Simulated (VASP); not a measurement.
# Zr3O (P6_322) in VASP: a series of runs

The runs below take Zr3O through single point, with PBEsol.

Everything below comes from runs of VASP 6.6.1. Logs are shortened: lines on timing, memory, paths and dates and some standing lists are left out, and cuts for length are marked.

## (1) The cell of the first run

The structure is hexagonal, space group P6_322 (No. 182). Conventional cell: a = 5.711 Å, b = 5.711 Å, c = 4.930 Å, α = 90.00°, β = 90.00°, γ = 120.00°. Within 3.4 Å of Zr (site symmetry 2) lie 2 O at 2.30 Å and 12 Zr at 3.07 to 3.37 Å. O (site symmetry 32) has 6 Zr at 2.30 Å within 3.0 Å.

## (2) Single point, PBEsol

Input file INCAR:

```
SYSTEM = Zr3O
PREC     = Accurate       ! precision mode
ENCUT    = 520            ! plane-wave cutoff, eV
EDIFF    = 1E-6           ! SCF threshold, eV
ISMEAR   = 0              ! smearing method
SIGMA    = 0.15           ! smearing width, eV
LREAL    = .FALSE.        ! projectors in reciprocal space
LASPH    = .TRUE.         ! aspherical terms in the spheres
NELM     = 80             ! most SCF steps
ALGO     = Normal         ! electronic algorithm
ISIF     = 2              ! what is computed and relaxed
LWAVE    = .FALSE.        ! write WAVECAR
LCHARG   = .TRUE.         ! write CHGCAR
GGA      = PS             ! functional
LELF     = .TRUE.         ! ELF
LVHAR    = .TRUE.       
NBANDS   = 52             ! bands
```

Input file KPOINTS:

```
regular mesh
0
G
  9 9 8
  0 0 0
```

Input file POSCAR:

```
Zr3O
1.0
    5.7109074789      0.0000000000      0.0000000000
   -2.8554537395      4.9457909554      0.0000000000
    0.0000000000      0.0000000000      4.9296553358
Zr O
6 2
Direct
    0.3193262124      0.0000000000      0.0000000000
    0.3193262124      0.3193262124      0.5000000000
    0.0000000000      0.3193262124      0.0000000000
    0.6806737876      0.0000000000      0.5000000000
    0.6806737876      0.6806737876      0.0000000000
    0.0000000000      0.6806737876      0.5000000000
    0.3333333333      0.6666666667      0.2500000000
    0.6666666667      0.3333333333      0.7500000000
```

Potentials or basis: VASP PAW PBE potentials, release 64 (Zr_sv, O).

Launch:

```sh
$ cat potpaw_PBE.64/Zr_sv/POTCAR potpaw_PBE.64/O/POTCAR > POTCAR
$ mpirun -np 1 vasp_std > vasp.out
```

OUTCAR:

```text
SYSTEM = Zr3O
   PREC = Accurate
   ENCUT = 520
   EDIFF = 1E-6
   ISMEAR = 0
   LREAL = .FALSE.
   LASPH = .TRUE.
   NELM = 80
   ISIF = 2
   GGA = PS

 ion  position               nearest neighbor table
   1  0.319  0.000  0.000-   7 2.30   8 2.30   6 3.07   6 3.07   2 3.07   2 3.07   5 3.16   3 3.16
                             4 3.21   4 3.21   3 3.37   5 3.37   3 3.37   5 3.37
   2  0.319  0.319  0.500-   8 2.30   7 2.30   3 3.07   3 3.07   1 3.07   1 3.07   4 3.16   6 3.16
                             5 3.21   5 3.21   6 3.37   4 3.37   4 3.37   6 3.37
   3  0.000  0.319  0.000-   8 2.30   7 2.30   4 3.07   4 3.07   2 3.07   2 3.07   5 3.16   1 3.16
                             6 3.21   6 3.21   5 3.37   1 3.37   1 3.37   5 3.37
   4  0.681  0.000  0.500-   8 2.30   7 2.30   3 3.07   3 3.07   5 3.07   5 3.07   2 3.16   6 3.16
                             1 3.21   1 3.21   6 3.37   2 3.37   6 3.37   2 3.37
   5  0.681  0.681  0.000-   7 2.30   8 2.30   6 3.07   6 3.07   4 3.07   4 3.07   1 3.16   3 3.16
                             2 3.21   2 3.21   3 3.37   1 3.37   1 3.37   3 3.37
   6  0.000  0.681  0.500-   7 2.30   8 2.30   1 3.07   1 3.07   5 3.07   5 3.07   2 3.16   4 3.16
                             3 3.21   3 3.21   2 3.37   4 3.37   4 3.37   2 3.37
   7  0.333  0.667  0.250-   6 2.30   1 2.30   4 2.30   3 2.30   5 2.30   2 2.30
   8  0.667  0.333  0.750-   3 2.30   4 2.30   1 2.30   6 2.30   2 2.30   5 2.30

  LATTYP: Found a hexagonal cell.
 ALAT       =     5.7109074789
 C/A-ratio  =     0.8632000000

  Lattice vectors:

 A1 = (   5.7109074789,   0.0000000000,   0.0000000000)
 A2 = (  -2.8554537395,   4.9457909554,   0.0000000000)
 A3 = (   0.0000000000,   0.0000000000,   4.9296553358)

Analysis of symmetry for initial positions (statically):
=====================================================================
 Subroutine PRICEL returns:
 Original cell was already a primitive cell.

 Routine SETGRP: Setting up the symmetry group for a
 hexagonal supercell.

 Subroutine GETGRP returns: Found 12 space group operations
 (whereof  6 operations were pure point group operations)
 out of a pool of 24 trial point group operations.

The static configuration has the point symmetry D_3 .
 The point group associated with its full space group is D_6 .

Analysis of symmetry for dynamics (positions and initial velocities):
=====================================================================
 Subroutine PRICEL returns:
 Original cell was already a primitive cell.

 Routine SETGRP: Setting up the symmetry group for a
 hexagonal supercell.

 Subroutine GETGRP returns: Found 12 space group operations
 (whereof  6 operations were pure point group operations)
 out of a pool of 24 trial point group operations.

The dynamic configuration has the point symmetry D_3 .
 The point group associated with its full space group is D_6 .

 Subroutine INISYM returns: Found 12 space group operations
 (whereof  6 operations are pure point group operations),
 and found     1 'primitive' translations

----------------------------------------------------------------------------------------

                                     Primitive cell

  volume of cell :     139.2379

  direct lattice vectors                    reciprocal lattice vectors
     5.710907479  0.000000000  0.000000000     0.175103520  0.101096064  0.000000000
    -2.855453740  4.945790955  0.000000000     0.000000000  0.202192128  0.000000000
     0.000000000  0.000000000  4.929655336     0.000000000  0.000000000  0.202853938

  length of vectors
     5.710907479  5.710907479  4.929655336     0.202192128  0.202192128  0.202853938

  position of ions in fractional coordinates (direct lattice)
     0.319326212  0.000000000  0.000000000
     0.319326212  0.319326212  0.500000000
     0.000000000  0.319326212  0.000000000
     0.680673788  0.000000000  0.500000000
     0.680673788  0.680673788  0.000000000
     0.000000000  0.680673788  0.500000000
     0.333333333  0.666666667  0.250000000
     0.666666667  0.333333333  0.750000000

  ion indices of the primitive-cell ions
   primitive index   ion index
                 1           1
                 2           2
                 3           3
                 4           4
                 5           5
                 6           6
                 7           7
                 8           8

----------------------------------------------------------------------------------------

 KPOINTS: regular mesh

Automatic generation of k-mesh.
 Grid dimensions read from file:
 generate k-points for:    9    9    8

 Generating k-lattice:

  Cartesian coordinates                     Fractional coordinates (reciprocal lattice)
     0.019455947  0.011232896  0.000000000     0.111111111 -0.000000000  0.000000000
     0.000000000  0.022465792  0.000000000     0.000000000  0.111111111  0.000000000
     0.000000000  0.000000000  0.025356742     0.000000000  0.000000000  0.125000000

  Length of vectors
     0.022465792  0.022465792  0.025356742

  Shift w.r.t. Gamma in fractional coordinates (k-lattice)
     0.000000000  0.000000000  0.000000000

 Subroutine IBZKPT returns following result:
 ===========================================

 Found     60 irreducible k-points:

 Following reciprocal coordinates:
            Coordinates               Weight
  0.000000  0.000000  0.000000      1.000000
  0.111111  0.000000  0.000000      6.000000
  0.222222  0.000000  0.000000      6.000000
  0.333333  0.000000  0.000000      6.000000
  0.444444  0.000000  0.000000      6.000000
  0.111111  0.111111  0.000000      6.000000
[... 16 lines left out ...]
  0.333333  0.222222  0.125000     24.000000
  0.333333  0.333333  0.125000      4.000000
 [... further k-points ...]
   k-points           NKPTS =     60   k-points in BZ     NKDIM =     60   number of bands    NBANDS=     52
   number of dos      NEDOS =    301   number of ions     NIONS =      8
   total plane-waves  NPLWV =  70560
   dimension x,y,z NGX =    42 NGY =   42 NGZ =   40
   dimension x,y,z NGXF=    84 NGYF=   84 NGZF=   80
   ions per type =               6   2
   NGX,Y,Z   is equivalent  to a cutoff of  12.23, 12.23, 13.49 a.u.
   NGXF,Y,Z  is equivalent  to a cutoff of  24.45, 24.45, 26.98 a.u.
 SYSTEM =  Zr3O
   PREC   = accura    normal or accurate (medium, high low for compatibility)
   ISTART =      0    job   : 0-new  1-cont  2-samecut
   ICHARG =      2    charge: 1-file 2-atom 10-const
   ISPIN  =      1    spin polarized calculation?
   LNONCOLLINEAR =      F non collinear calculations
   LSORBIT =      F    spin-orbit coupling
   LASPH  =      T    aspherical Exc in radial PAW
   ENCUT  =  520.0 eV  38.22 Ry    6.18 a.u.  10.62 10.62  9.17*2*pi/ulx,y,z
   NELM   =     80;   NELMIN=  2; NELMDL= -5     # of ELM steps
   EDIFF  = 0.1E-05   stopping-criterion for ELM
   LREAL  =      F    real-space projection
   EDIFFG = 0.1E-04   stopping-criterion for IOM
   NSW    =      0    number of steps for IOM
   IBRION =     -1    ionic relax: 0-MD 1-quasi-New 2-CG
   NFREE  =      0    steps in history (QN), initial steepest desc. (CG)
   ISIF   =      2    stress and relaxation
   ISYM   =      2    0-nonsym 1-usesym 2-fastsym
   POTIM  = 0.5000    time-step for ionic-motion
   TEBEG  =    0.0;   TEEND  =   0.0 temperature during run
   PSTRESS=    0.0 pullay stress
   NELECT =      84.0000    total number of electrons
   NUPDOWN=      -1.0000    fix difference up-down
   EMIN   =  10.00;   EMAX   =-10.00  energy-range for DOS
   EFERMI =   0.00;   METHOD = LEGACY
   ISMEAR =     0;   SIGMA  =   0.15  broadening in eV -4-tet -1-fermi 0-gaus
   EFERMI_NEDOS =   21; number of points for ismear=-14 and -15
   IALGO  =     38    algorithm
   IMIX   =      4    mixing-type and parameters
     AMIX     =   0.40;   BMIX     =  1.00
     AMIX_MAG =   1.60;   BMIX_MAG =  1.00
  volume/ion in A,a.u.               =      17.40       117.45
  Fermi-wavevector in a.u.,A,eV,Ry     =   1.383297  2.614052 26.034894  1.913511
  Thomas-Fermi vector in A             =   2.507908
   LORBIT       =      0    0 simple, 1 ext, 2 COOP (PROOUT), +10 PAW based schemes
   GGA     = PS    functional components
   LHFCALC =     F    Hartree Fock is set to
   AEXX    =    0.0000 exact exchange contribution
   IVDW    =     0    specifies the selected vdW correction
   LEPSILON=     F    determine dielectric tensor
   LRPA    =     F    only Hartree local field effects (RPA)
 non-spin polarized calculation
 Gauss-broadening in eV      SIGMA  =   0.15
  energy-cutoff  :      520.00
  volume of cell :      139.24
 maximum number of plane-waves:      3792
   NGX = 21   NGY = 21   NGZ = 19

 number of electron      84.0000008 magnetization

 Free energy of the ion-electron system (eV)
  ---------------------------------------------------
  ext. energy  EPLUGINS =         0.00000000
  ---------------------------------------------------
  free energy    TOTEN  =       -75.85004755 eV

  energy without entropy =      -75.80631358  energy(sigma->0) =      -75.82818057

 E-fermi :   9.7444     XC(G=0): -11.7854

 val. band max:        9.7335881432   @ k =   0.0000   0.0000   0.3750
 cond. band min:       9.7548803602   @ k =   0.4444   0.1111   0.3750
 fundamental gap:      0.0212922169
 Fermi energy:         9.7444069525

 k-point     1 :       0.0000    0.0000    0.0000
  band No.  band energies     occupation
      1     -38.9913      2.00000
      2     -38.8167      2.00000
      3     -38.8167      2.00000
      4     -38.7844      2.00000
      5     -38.7844      2.00000
      6     -38.7789      2.00000
[... 44 lines left out ...]
     51      12.0241      0.00000
     52      12.5102      0.00000

 k-point     2 :       0.1111    0.0000    0.0000
  band No.  band energies     occupation
      1     -38.9867      2.00000
      2     -38.8244      2.00000
      3     -38.8218      2.00000
      4     -38.7815      2.00000
      5     -38.7806      2.00000
      6     -38.7775      2.00000
[... 44 lines left out ...]
     51      12.0600      0.00000
     52      12.5887      0.00000
[... 1153 lines left out ...]
     51      12.6315      0.00000
     52      12.8420      0.00000

 k-point    24 :       0.3333    0.3333    0.1250
  band No.  band energies     occupation
      1     -38.9094      2.00000
      2     -38.8756      2.00000
      3     -38.8738      2.00000
      4     -38.7760      2.00000
      5     -38.7704      2.00000
      6     -38.7686      2.00000
[... 44 lines left out ...]
     51      12.8179      0.00000
     52      13.0256      0.00000

 [... further k-points ...]
[... 5 lines left out ...]
  --------------------------------------------------------------------------------------
  -------------------------------------------------------------------------------------
  Total       -4.4323070     -4.4323070      5.9503091      0.0000000     -0.0000000     -0.0000000
  in kB      -51.0015034    -51.0015034     68.4687935      0.0000000     -0.0000000     -0.0000000
  external PRESSURE =     -11.1780711 kB  Pullay stress =       0.0000000 kB

 VOLUME and BASIS-vectors are now :
 -----------------------------------------------------------------------------
  energy-cutoff  :      520.00
  volume of cell :      139.24
      direct lattice vectors                 reciprocal lattice vectors
     5.710907479  0.000000000  0.000000000     0.175103520  0.101096064  0.000000000
    -2.855453740  4.945790955  0.000000000     0.000000000  0.202192128  0.000000000
     0.000000000  0.000000000  4.929655336     0.000000000  0.000000000  0.202853938

 POSITION                                       TOTAL-FORCE (eV/Angst)
 -----------------------------------------------------------------------------------
      1.82364      0.00000      0.00000         1.823070      0.000000     -0.000000
      0.91182      1.57932      2.46483         0.911535      1.578825      0.000000
     -0.91182      1.57932      0.00000        -0.911535      1.578825      0.000000
      3.88727      0.00000      2.46483        -1.823070      0.000000      0.000000
      1.94363      3.36647      0.00000        -0.911535     -1.578825     -0.000000
     -1.94363      3.36647      2.46483         0.911535     -1.578825     -0.000000
     -0.00000      3.29719      1.23241        -0.000000      0.000000      0.000000
      2.85545      1.64860      3.69724        -0.000000      0.000000      0.000000
 -----------------------------------------------------------------------------------
    total drift:                               -0.000001      0.000000     -0.000000

  FREE ENERGIE OF THE ION-ELECTRON SYSTEM (eV)
  ---------------------------------------------------
  free  energy   TOTEN  =       -75.8500475500 eV

  energy  without entropy=      -75.8063135815  energy(sigma->0) =      -75.82818057
```

It took 13 min on 1 thread of Intel Xeon 8259CL, shared host; peak memory 0.46 GiB.

What came out:

| Property | Result |
| --- | --- |
| Free energy | -75.8500 eV |
| Pressure | -1.1 GPa |
| Largest force | 1.823 eV/Å |
| Band gap on the k mesh | zero (bands 42 and 43 overlap by 0.74 eV) |

Forces on the atoms (eV/Å):
```
Zr   1.823  0.000  0.000
Zr   0.912  1.579  0.000
Zr  -0.912  1.579  0.000
Zr  -1.823  0.000  0.000
Zr  -0.912 -1.579  0.000
Zr   0.912 -1.579  0.000
O    0.000  0.000  0.000
O    0.000  0.000  0.000
```

Caveat: the stress differs along the axes, from -5 to 7 GPa; the PAW data sets were made with another functional, which shifts forces and pressure a little.

## (3) Single point, PBEsol

Input file INCAR:

```
SYSTEM = Zr3O
PREC     = Accurate       ! precision mode
ENCUT    = 520            ! plane-wave cutoff, eV
EDIFF    = 1E-6           ! SCF threshold, eV
ISMEAR   = 0              ! smearing method
SIGMA    = 0.15           ! smearing width, eV
LREAL    = .False.        ! projectors in reciprocal space
LASPH    = .True.         ! aspherical terms in the spheres
NELM     = 80             ! most SCF steps
ALGO     = Normal         ! electronic algorithm
ISIF     = 2              ! what is computed and relaxed
LWAVE    = .False.        ! write WAVECAR
LCHARG   = .True.         ! write CHGCAR
GGA      = PS             ! functional
LELF     = .True.         ! ELF
LVHAR    = .True.       
NBANDS   = 52             ! bands
```

Input file KPOINTS:

```
regular mesh
0
Gamma
  9 9 8
  0 0 0
```

Input file POSCAR:

```
Zr3O
1.0
    5.3613299101      0.0000000000      0.0000000000
   -2.6806649551      4.6430479003      0.0000000000
    0.0000000000      0.0000000000      5.5934754953
Zr O
6 2
Direct
    0.3327567562      0.0000000000      0.0000000000
    0.3327567562      0.3327567562      0.5000000000
    0.0000000000      0.3327567562      0.0000000000
    0.6672432438      0.0000000000      0.5000000000
    0.6672432438      0.6672432438      0.0000000000
    0.0000000000      0.6672432438      0.5000000000
    0.3333333333      0.6666666667      0.2500000000
    0.6666666667      0.3333333333      0.7500000000
```

Potentials or basis: VASP PAW PBE potentials, release 64 (Zr_sv, O).

Launch:

```sh
$ cat potpaw_PBE.64/Zr_sv/POTCAR potpaw_PBE.64/O/POTCAR > POTCAR
$ mpirun -np 1 vasp_std > vasp.out
```

Run time: 10 min. Hardware: 1 thread of Intel Xeon 8259CL, shared host; peak memory 0.44 GiB.

The run converged. Its results:

- Free energy: -76.1531 eV
- Pressure: -0.3 GPa
- Largest force: 0.511 eV/Å
- Band gap on the k mesh: zero (bands 42 and 43 overlap by 0.06 eV)

Forces on the atoms (eV/Å):
```
Zr   0.511  0.000  0.000
Zr   0.255  0.442  0.000
Zr  -0.255  0.442  0.000
Zr  -0.511  0.000  0.000
Zr  -0.255 -0.442  0.000
Zr   0.255 -0.442  0.000
O    0.000  0.000  0.000
O    0.000  0.000  0.000
```

Stress tensor (GPa, compression positive):
```
 4.04  0.00  0.00
 0.00  4.04  0.00
 0.00  0.00 -9.00
```

Levels at points of the mesh, in eV from the Fermi level:
| k point | band 40 | band 41 | band 42 | band 43 | band 44 | band 45 |
| --- | --- | --- | --- | --- | --- | --- |
| (0.00, 0.00, 0.00) | -0.59 | -0.19 | -0.19 | 0.78 | 0.78 | 0.87 |
| (0.00, 0.00, 0.50) | -0.55 | -0.07 | -0.07 | 0.32 | 0.32 | 0.50 |

Caveat: the stress differs along the axes, from -9 to 4 GPa; the PAW data sets were made with another functional, which shifts forces and pressure a little.

The gap in the log of VASP goes by the Fermi energy; the results here count the filled bands.